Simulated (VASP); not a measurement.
# Sc in VASP: notebook, part 2 of 2

VASP 6.6.1.

## 4. Single point, LDA

This run uses another cell than the first one, of 25.00 Å³/atom.

The input, INCAR:

```
PREC = Accurate
ENCUT = 520
EDIFF = 1E-6
ISMEAR = -1
SIGMA = 0.05
LREAL = F
LASPH = T
NELM = 100
ALGO = Normal
ISIF = 2
LWAVE = F
LCHARG = F
GGA = CA
NBANDS = 18
```

The input, KPOINTS:

```
Automatic mesh
0
Gamma
  7 7 4
```

The input, POSCAR:

```
Sc
1.0
    3.2603250000     -0.0187160000      0.0161470000
   -1.6463710000      2.8920360000     -0.0059520000
    0.0257320000      0.0039030000      5.3207690000
Sc
2
Direct
    0.6666666667      0.3333333333      0.7500000000
    0.3333333333      0.6666666667      0.2500000000
```

Potentials or basis: VASP PAW LDA potentials, release 64 (Sc_sv).

On the command line:

```
$ cat potpaw_LDA.64/Sc_sv/POTCAR > POTCAR
$ mpirun -np 1 vasp_std > vasp.out
```

OUTCAR:

```text
PREC = Accurate
   ENCUT = 520
   EDIFF = 1E-6
   ISMEAR = -1
   LREAL = F
   LASPH = T
   NELM = 100
   ISIF = 2
   GGA = CA

 ion  position               nearest neighbor table
   1  0.667  0.333  0.750-   2 3.25   2 3.26   2 3.27   2 3.28   2 3.28   2 3.28
   2  0.333  0.667  0.250-   1 3.25   1 3.26   1 3.27   1 3.28   1 3.28   1 3.28

  LATTYP: Found a triclinic cell.
 ALAT       =     3.2604187032
 B/A-ratio  =     1.0206753160
 C/A-ratio  =     1.6319476538
 COS(alpha) =     0.0035436073
 COS(beta)  =     0.0097841076
 COS(gamma) =     0.4997115428

  Lattice vectors:

 A1 = (  -3.2603250000,   0.0187160000,  -0.0161470000)
 A2 = (  -1.6463710000,   2.8920360000,  -0.0059520000)
 A3 = (  -0.0257320000,  -0.0039030000,  -5.3207690000)

Analysis of symmetry for initial positions (statically):
=====================================================================
 Subroutine PRICEL returns:
 Original cell was already a primitive cell.

 Routine SETGRP: Setting up the symmetry group for a
 triclinic supercell.

 Subroutine GETGRP returns: Found  2 space group operations
 (whereof  2 operations were pure point group operations)
 out of a pool of  2 trial point group operations.

The static configuration has the point symmetry S_2 .

Analysis of symmetry for dynamics (positions and initial velocities):
=====================================================================
 Subroutine PRICEL returns:
 Original cell was already a primitive cell.

 Routine SETGRP: Setting up the symmetry group for a
 triclinic supercell.

 Subroutine GETGRP returns: Found  2 space group operations
 (whereof  2 operations were pure point group operations)
 out of a pool of  2 trial point group operations.

The dynamic configuration has the point symmetry S_2 .

 Subroutine INISYM returns: Found  2 space group operations
 (whereof  2 operations are pure point group operations),
 and found     1 'primitive' translations

----------------------------------------------------------------------------------------

                                     Primitive cell

  volume of cell :      50.0042

  direct lattice vectors                    reciprocal lattice vectors
     3.260325000 -0.018716000  0.016147000     0.307731529  0.175181306 -0.001616736
    -1.646371000  2.892036000 -0.005952000     0.001992762  0.346911053 -0.000264111
     0.025732000  0.003903000  5.320769000    -0.000931647 -0.000143558  0.187947369

  length of vectors
     3.260418703  3.327828890  5.320832653     0.354104219  0.346916877  0.187949733

  position of ions in fractional coordinates (direct lattice)
     0.666666667  0.333333333  0.750000000
     0.333333333  0.666666667  0.250000000

  ion indices of the primitive-cell ions
   primitive index   ion index
                 1           1
                 2           2

----------------------------------------------------------------------------------------

 KPOINTS: Automatic mesh

Automatic generation of k-mesh.
 Grid dimensions read from file:
 generate k-points for:    7    7    4

 Generating k-lattice:

  Cartesian coordinates                     Fractional coordinates (reciprocal lattice)
     0.043961647  0.025025901 -0.000230962     0.142857143 -0.000000000 -0.000000000
     0.000284680  0.049558722 -0.000037730    -0.000000000  0.142857143  0.000000000
    -0.000232912 -0.000035889  0.046986842     0.000000000 -0.000000000  0.250000000

  Length of vectors
     0.050586317  0.049559554  0.046987433

  Shift w.r.t. Gamma in fractional coordinates (k-lattice)
     0.000000000  0.000000000  0.000000000

 Subroutine IBZKPT returns following result:
 ===========================================

 Found     99 irreducible k-points:

 Following reciprocal coordinates:
            Coordinates               Weight
  0.000000  0.000000  0.000000      1.000000
  0.142857  0.000000 -0.000000      2.000000
  0.285714  0.000000  0.000000      2.000000
  0.428571  0.000000 -0.000000      2.000000
  0.000000  0.142857 -0.000000      2.000000
  0.142857  0.142857 -0.000000      2.000000
[... 16 lines left out ...]
 -0.428571  0.428571 -0.000000      2.000000
 -0.285714  0.428571  0.000000      2.000000
 [... further k-points ...]
   k-points           NKPTS =     99   k-points in BZ     NKDIM =     99   number of bands    NBANDS=     18
   number of dos      NEDOS =    301   number of ions     NIONS =      2
   total plane-waves  NPLWV =  26880
   dimension x,y,z NGX =    24 NGY =   28 NGZ =   40
   dimension x,y,z NGXF=    48 NGYF=   56 NGZF=   80
   ions per type =               2
   NGX,Y,Z   is equivalent  to a cutoff of  12.24, 13.99, 12.50 a.u.
   NGXF,Y,Z  is equivalent  to a cutoff of  24.47, 27.98, 25.00 a.u.
 SYSTEM =  unknown system
   PREC   = accura    normal or accurate (medium, high low for compatibility)
   ISTART =      0    job   : 0-new  1-cont  2-samecut
   ICHARG =      2    charge: 1-file 2-atom 10-const
   ISPIN  =      1    spin polarized calculation?
   LNONCOLLINEAR =      F non collinear calculations
   LSORBIT =      F    spin-orbit coupling
   LASPH  =      T    aspherical Exc in radial PAW
   ENCUT  =  520.0 eV  38.22 Ry    6.18 a.u.   6.06  6.19  9.89*2*pi/ulx,y,z
   NELM   =    100;   NELMIN=  2; NELMDL= -5     # of ELM steps
   EDIFF  = 0.1E-05   stopping-criterion for ELM
   LREAL  =      F    real-space projection
   EDIFFG = 0.1E-04   stopping-criterion for IOM
   NSW    =      0    number of steps for IOM
   IBRION =     -1    ionic relax: 0-MD 1-quasi-New 2-CG
   NFREE  =      0    steps in history (QN), initial steepest desc. (CG)
   ISIF   =      2    stress and relaxation
   ISYM   =      2    0-nonsym 1-usesym 2-fastsym
   POTIM  = 0.5000    time-step for ionic-motion
   TEBEG  =    0.0;   TEEND  =   0.0 temperature during run
   PSTRESS=    0.0 pullay stress
   NELECT =      22.0000    total number of electrons
   NUPDOWN=      -1.0000    fix difference up-down
   EMIN   =  10.00;   EMAX   =-10.00  energy-range for DOS
   EFERMI =   0.00;   METHOD = LEGACY
   ISMEAR =    -1;   SIGMA  =   0.05  broadening in eV -4-tet -1-fermi 0-gaus
   EFERMI_NEDOS =   21; number of points for ismear=-14 and -15
   IALGO  =     38    algorithm
   IMIX   =      4    mixing-type and parameters
     AMIX     =   0.40;   BMIX     =  1.00
     AMIX_MAG =   1.60;   BMIX_MAG =  1.00
  volume/ion in A,a.u.               =      25.00       168.72
  Fermi-wavevector in a.u.,A,eV,Ry     =   1.245126  2.352948 21.093656  1.550340
  Thomas-Fermi vector in A             =   2.379363
   LORBIT       =      0    0 simple, 1 ext, 2 COOP (PROOUT), +10 PAW based schemes
   GGA     = CA    functional components
   LHFCALC =     F    Hartree Fock is set to
   AEXX    =    0.0000 exact exchange contribution
   IVDW    =     0    specifies the selected vdW correction
   LEPSILON=     F    determine dielectric tensor
   LRPA    =     F    only Hartree local field effects (RPA)
 non-spin polarized calculation
  energy-cutoff  :      520.00
  volume of cell :       50.00
 maximum number of plane-waves:      1362
   NGX = 13   NGY = 13   NGZ = 19

 number of electron      22.0000005 magnetization

 Free energy of the ion-electron system (eV)
  ---------------------------------------------------
  ext. energy  EPLUGINS =         0.00000000
  ---------------------------------------------------
  free energy    TOTEN  =       -13.37016420 eV

  energy without entropy =      -13.33800519  energy(sigma->0) =      -13.35408469

 E-fermi :   3.3873     XC(G=0): -10.0846

 val. band max:        3.3849451306   @ k =   0.4286   0.0000   0.2500
 cond. band min:       3.4120443063   @ k =   0.0000   0.4286   0.5000
 fundamental gap:      0.0270991757
 Fermi energy:         3.3872826523

 k-point     1 :       0.0000    0.0000    0.0000
  band No.  band energies     occupation
      1     -45.4689      2.00000
      2     -45.4071      2.00000
      3     -24.6159      2.00000
      4     -24.2880      2.00000
      5     -24.2797      2.00000
      6     -24.2337      2.00000
[... 10 lines left out ...]
     17       5.7043      0.00000
     18       5.7613      0.00000
[... 463 lines left out ...]
 k-point    24 :      -0.2857    0.4286    0.0000
  band No.  band energies     occupation
      1     -45.4206      2.00000
      2     -45.3912      2.00000
      3     -24.5040      2.00000
      4     -24.4759      2.00000
      5     -24.4562      2.00000
      6     -24.3758      2.00000
[... 10 lines left out ...]
     17       6.7895      0.00000
     18       7.1256      0.00000

 [... further k-points ...]

------------------------ aborting loop because EDIFF is reached ----------------------------------------

  FORCE on cell =-STRESS in cart. coord.  units (eV):
  Direction    XX          YY          ZZ          XY          YZ          ZX
  --------------------------------------------------------------------------------------
  -------------------------------------------------------------------------------------
  Total       -1.0897054     -1.5565037     -2.3530084      0.1216598     -0.0122897     -0.0795741
  in kB      -34.9150703    -49.8716778    -75.3923538      3.8980817     -0.3937732     -2.5496215
  external PRESSURE =     -53.3930340 kB  Pullay stress =       0.0000000 kB

 VOLUME and BASIS-vectors are now :
 -----------------------------------------------------------------------------
  energy-cutoff  :      520.00
  volume of cell :       50.00
      direct lattice vectors                 reciprocal lattice vectors
     3.260325000 -0.018716000  0.016147000     0.307731529  0.175181306 -0.001616736
    -1.646371000  2.892036000 -0.005952000     0.001992762  0.346911053 -0.000264111
     0.025732000  0.003903000  5.320769000    -0.000931647 -0.000143558  0.187947369

 POSITION                                       TOTAL-FORCE (eV/Angst)
 -----------------------------------------------------------------------------------
      1.64406      0.95446      3.99936        -0.013700     -0.025534      0.001220
     -0.00437      1.92276      1.33161         0.013700      0.025534     -0.001220
 -----------------------------------------------------------------------------------
    total drift:                               -0.000000      0.000000     -0.000000

  FREE ENERGIE OF THE ION-ELECTRON SYSTEM (eV)
  ---------------------------------------------------
  free  energy   TOTEN  =       -13.3701641984 eV

  energy  without entropy=      -13.3380051854  energy(sigma->0) =      -13.35408469
```

stdout:

```text
POSCAR found type information on POSCAR Sc
 POSCAR found :  1 types and       2 ions
 scaLAPACK will be used
 LDA part: xc-table for (Slater(with rela. corr.)+CA(PZ))
 , standard interpolation
 POSCAR, INCAR and KPOINTS ok, starting setup
 FFT: planning ... GRIDC
 FFT: planning ... GRID_SOFT
 FFT: planning ... GRID
 WAVECAR not read
 entering main loop
```

Run time: 32 s. Hardware: 1 thread of Intel Xeon Platinum 8559C (Emerald Rapids), shared host; peak memory 0.19 GiB.

What came out:

* Free energy: -13.3702 eV
* Pressure: -5.3 GPa
* Largest force: 0.029 eV/Å
* Band gap on the k mesh: zero (bands 11 and 12 overlap by 1.19 eV)

Forces in eV/Å, atoms in the order of the input:
```
Sc  -0.014 -0.026  0.001
Sc   0.014  0.026 -0.001
```

Levels at points of the mesh, in eV from the Fermi level:
```tsv
k point	band 9	band 10	band 11	band 12	band 13	band 14
(0.00, 0.00, 0.00)	-5.06	-1.70	0.42	1.42	1.57	1.66
(0.00, 0.00, 0.50)	-3.61	-3.61	0.80	0.80	1.38	1.39
```

Caveat: the cell stands under tension.

## 5. Single point, LDA, collinear spin

This run uses another cell than the first one, of 25.00 Å³/atom.

The input, INCAR:

```
SYSTEM = Sc
ALGO = Normal
EDIFF = 1E-6
ENCUT = 520
ISIF = 2
ISMEAR = -5
ISPIN = 2
LASPH = .TRUE.
LCHARG = .FALSE.
LMAXMIX = 4
LORBIT = 11
LREAL = .FALSE.
LWAVE = .FALSE.
MAGMOM = 0.5 -0.5
NBANDS = 22
NELM = 150
PREC = Accurate
SIGMA = 0.05
```

The input, KPOINTS:

```
k-points
0
G
  9 9 5
  0 0 0
```

The input, POSCAR:

```
Sc
1.0
    3.3090000000      0.0000000000      0.0000000000
   -1.6545000000      2.8656780611      0.0000000000
    0.0000000000      0.0000000000      5.2733000000
Sc
2
Direct
    0.6666666667      0.3333333333      0.7500000000
    0.3333333333      0.6666666667      0.2500000000
```

Potentials or basis: VASP PAW LDA potentials, release 64 (Sc_sv).

On the command line:

```
$ cat potpaw_LDA.64/Sc_sv/POTCAR > POTCAR
$ mpirun -np 1 vasp_std > vasp.out
```

OUTCAR:

```text
SYSTEM = Sc
   EDIFF = 1E-6
   ENCUT = 520
   ISIF = 2
   ISMEAR = -5
   ISPIN = 2
   LASPH = .TRUE.
   LORBIT = 11
   LREAL = .FALSE.
   NELM = 150
   PREC = Accurate

 ion  position               nearest neighbor table
   1  0.667  0.333  0.750-   2 3.26   2 3.26   2 3.26   2 3.26   2 3.26   2 3.26
   2  0.333  0.667  0.250-   1 3.26   1 3.26   1 3.26   1 3.26   1 3.26   1 3.26

  LATTYP: Found a hexagonal cell.
 ALAT       =     3.3090000000
 C/A-ratio  =     1.5936234512

  Lattice vectors:

 A1 = (   3.3090000000,   0.0000000000,   0.0000000000)
 A2 = (  -1.6545000000,   2.8656780611,   0.0000000000)
 A3 = (   0.0000000000,   0.0000000000,   5.2733000000)

[... 1423 lines left out ...]
  energy-cutoff  :      520.00
  volume of cell :       50.00
      direct lattice vectors                 reciprocal lattice vectors
     3.309000000  0.000000000  0.000000000     0.302206105  0.174478776  0.000000000
    -1.654500000  2.865678061  0.000000000     0.000000000  0.348957552  0.000000000
     0.000000000  0.000000000  5.273300000     0.000000000  0.000000000  0.189634574

 POSITION                                       TOTAL-FORCE (eV/Angst)
 -----------------------------------------------------------------------------------
      1.65450      0.95523      3.95498        -0.000000     -0.000000      0.000000
     -0.00000      1.91045      1.31832         0.000000      0.000000      0.000000
 -----------------------------------------------------------------------------------
    total drift:                               -0.000000      0.000000     -0.000000

  FREE ENERGIE OF THE ION-ELECTRON SYSTEM (eV)
  ---------------------------------------------------
  free  energy   TOTEN  =       -13.3533915089 eV

  energy  without entropy=      -13.3533915089  energy(sigma->0) =      -13.35339151

 total charge

# of ion       s       p       d       tot
------------------------------------------
    1        2.278   6.096   1.021   9.396
    2        2.278   6.096   1.021   9.396
--------------------------------------------------
tot          4.557  12.192   2.042  18.791

 magnetization (x)

# of ion       s       p       d       tot
------------------------------------------
    1       -0.000   0.000   0.000   0.000
    2        0.000  -0.000  -0.000  -0.000
--------------------------------------------------
tot          0.000   0.000   0.000   0.000
```

stdout:

```text
POSCAR found type information on POSCAR Sc
 POSCAR found :  1 types and       2 ions
 scaLAPACK will be used
 LDA part: xc-table for (Slater(with rela. corr.)+CA(PZ))
 , standard interpolation
 POSCAR, INCAR and KPOINTS ok, starting setup
 FFT: planning ... GRIDC
 FFT: planning ... GRID_SOFT
 FFT: planning ... GRID
 WAVECAR not read
 entering main loop
 -----------------------------------------------------------------------------
|                                                                             |
|           W    W    AA    RRRRR   N    N  II  N    N   GGGG   !!!           |
|           W    W   A  A   R    R  NN   N  II  NN   N  G    G  !!!           |
|           W    W  A    A  R    R  N N  N  II  N N  N  G       !!!           |
|           W WW W  AAAAAA  RRRRR   N  N N  II  N  N N  G  GGG   !            |
|           WW  WW  A    A  R   R   N   NN  II  N   NN  G    G                |
|           W    W  A    A  R    R  N    N  II  N    N   GGGG   !!!           |
|                                                                             |
|     Tetrahedron method does not include variations of the Fermi             |
|     occupations, so forces and stress will be inaccurate. We suggest        |
|     using a different smearing scheme ISMEAR = 1 or 2 for metals in         |
|     relaxations.                                                            |
|                                                                             |
 -----------------------------------------------------------------------------
```

Run time: 54 s. Hardware: 1 thread of Intel Xeon Platinum 8559C (Emerald Rapids), shared host; peak memory 0.19 GiB.

Results:

```
Free energy                                           : -13.3534 eV
Pressure                                              : -5.3 GPa
Band gap on the k mesh                                : zero (filled and empty bands overlap)
Net moment                                            : 0.00 μB per cell
Valence electrons inside the program's atomic spheres : Sc 9.40
```

Stress tensor (GPa, compression positive):
```
-4.71  0.00  0.00
 0.00 -4.71  0.00
 0.00  0.00 -6.54
```

Caveat: the cell stands under tension; tetrahedron occupations give inexact forces and stress in metals.

## 6. Overview

```tsv
level	potentials or basis	spin	U	cell	k mesh	smearing	gap on the mesh (eV)	pressure (GPa)
LDA	VASP PAW LDA potentials, release 64 (Sc_sv)	off	-	a = 3.467, b = 3.467, c = 5.525 Å, angles 90.0, 90.0, 120.0°, 2 atoms	9 × 9 × 5	fermi-dirac 0.1 eV	none	-9.7
PBEsol+D3(BJ)+U	VASP PAW PBE potentials, release 64 (Sc_sv)	off	Sc d U = 8.0 eV	a = 3.309, b = 3.309, c = 5.273 Å, angles 90.0, 90.0, 120.0°, 2 atoms	9 × 9 × 5	tetrahedron	none	8.2
LDA	VASP PAW LDA potentials, release 64 (Sc_sv)	off	-	a = 3.260, b = 3.328, c = 5.321 Å, angles 90.2, 89.4, 120.0°, 2 atoms	7 × 7 × 4	fermi-dirac 0.05 eV	none	-5.3
LDA	VASP PAW LDA potentials, release 64 (Sc_sv)	collinear	-	a = 3.309, b = 3.309, c = 5.273 Å, angles 90.0, 90.0, 120.0°, 2 atoms	9 × 9 × 5	tetrahedron	none	-5.3
```

Alike in all rows: task single point; cutoff (eV) 520.

Caveats: the cell stands under tension (at least some runs); tetrahedron occupations give inexact forces and stress in metals (at least some runs); three body term missing (at least some runs); the cell stands under pressure (at least some runs); the PAW data sets were made with another functional, which shifts forces and pressure a little (at least some runs); U without spin polarisation on a metal has little footing (at least some runs); the U is typed as a test and isn't derived for this compound (at least some runs).

Total energies depend on the potentials used, so only differences within one code and one set of settings carry meaning.

The gap in the log of VASP goes by the Fermi energy; the results here count the filled bands.